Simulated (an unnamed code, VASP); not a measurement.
## Two plane-wave programs on CoBr3

File INCAR:

```
PREC     = Accurate       # precision mode
ENCUT    = 520            # plane-wave cutoff, eV
EDIFF    = 1E-6           # SCF threshold, eV
ISMEAR   = 0              # smearing method
SIGMA    = 0.05           # smearing width, eV
LREAL    = False          # projectors in reciprocal space
LASPH    = True           # aspherical terms in the spheres
NELM     = 150            # most SCF steps
ALGO     = Normal         # electronic algorithm
ISIF     = 2              # what is computed and relaxed
LWAVE    = False          # write WAVECAR
LCHARG   = False          # write CHGCAR
ISPIN    = 2              # spin polarisation
MAGMOM   = 2.81 -0.13 -0.13 -0.13 # initial moments
LORBIT   = 11             # projections on sites
LMAXMIX  = 4              # l up to which the mixer works
LDAU     = True           # DFT+U
LDAUTYPE = 2            
LDAUL    = 2 -1           # shell
LDAUU    = 3.3 0          # U, eV
LDAUJ    = 0 0          
LDAUPRINT= 1            
GGA      = PE             # functional
NBANDS   = 27             # bands
```

File KPOINTS:

```
regular mesh
0
Gamma
  6 6 6
```

The input POSCAR:

```
CoBr3
1.0
    5.1526900640      0.0000000000      0.0000000000
    0.0000000000      5.1526900640      0.0000000000
    0.0000000000      0.0000000000      5.1526900640
Co Br
1 3
Direct
    0.0000000000      0.0000000000      0.0000000000
    0.5000000000      0.0000000000      0.0000000000
    0.0000000000      0.0000000000      0.5000000000
    0.0000000000      0.5000000000      0.0000000000
```

Input for the unnamed code:

```yaml
crystal:
  lattice:
    - [5.152690064, 0.0, 0.0]
    - [0.0, 5.152690064, 0.0]
    - [0.0, 0.0, 5.152690064]
  atoms:
    - { symbol: Co, position: [0.0, 0.0, 0.0], spin: 2.78 }
    - { symbol: Br, position: [0.5, 0.0, 0.0] }
    - { symbol: Br, position: [0.0, 0.0, 0.5] }
    - { symbol: Br, position: [0.0, 0.5, 0.0] }
basis:
  ecutwfc: 420
  ecutrho_ratio: 4
kpoints:
  mp_grid: { grid: [6, 6, 6] }
hamiltonian:
  xc: pbe
  hubbard:
    sites:
      - { species: Co, l: d, u_eff: 3.3, starting_ns: start.occupation_matrices }
    ns_hold: { iters: 6 }
scf:
  occupations: { method: gaussian, width: 0.05 }
  lower_state_search: "off"
output:
  forces: true
  stress: true
  eigenvalues: true
  populations: true
  hubbard: { sites: [{ species: Co, l: d }] }
magnetization:
  spin_polarized: true
```

Alike in both runs: task single point; functional PBE; k mesh 6 × 6 × 6; occupations gaussian, width 0.05 eV; collinear spin; Hubbard terms Co d U = 3.3 eV.

|  | VASP | unnamed code |
| --- | --- | --- |
| version | VASP 6.6.1 | unnamed code |
| potentials or method | VASP PAW PBE potentials, release 64 (Co, Br) | scalar-relativistic, plane waves, PAW |
| plane-wave cutoff (eV) | 520 | 420 |
| valence electrons in the cell | 30 | 38 |

|  | VASP | unnamed code | unnamed code less VASP |
| --- | --- | --- | --- |
| gap on the k mesh at the Fermi level (eV) | none | none | - |
| pressure (GPa) | -1.6 | -0.4 | +1.18 |
| net moment per atom (μB) | 0.65 | 0.54 | -0.107 |
| size of the moment on the site where the two differ most (μB) | 2.21 | 2.56 | +0.350 |

The net moments are unlike, so the other rows may belong to different states. Site moments also hang on the region over which each program counts them. The programs project onto different local orbitals, so the same U acts differently, and such runs can settle in different states. A gap of «none» marks a metal or a gap that the smearing closes. VASP's potentials hold 30 valence electrons a cell and the unnamed code's 38, so a difference there can come from the potentials and not from the codes. The unnamed code's warnings: filled band counts differ across k points, symmetry narrowed by occupation matrices.

Run times:

- unnamed code: 32 s of wall time on 2 threads of an Arm Neoverse V2, started by `dft run input.yaml --threads 2 --pin off --max-ram 2662MiB --backend cpu --events-out ev --progress --plain --runs-dir out`.

Each run was timed once on a shared host, so it is rough. A time includes anything else that the run computed. The unnamed code was a development build.
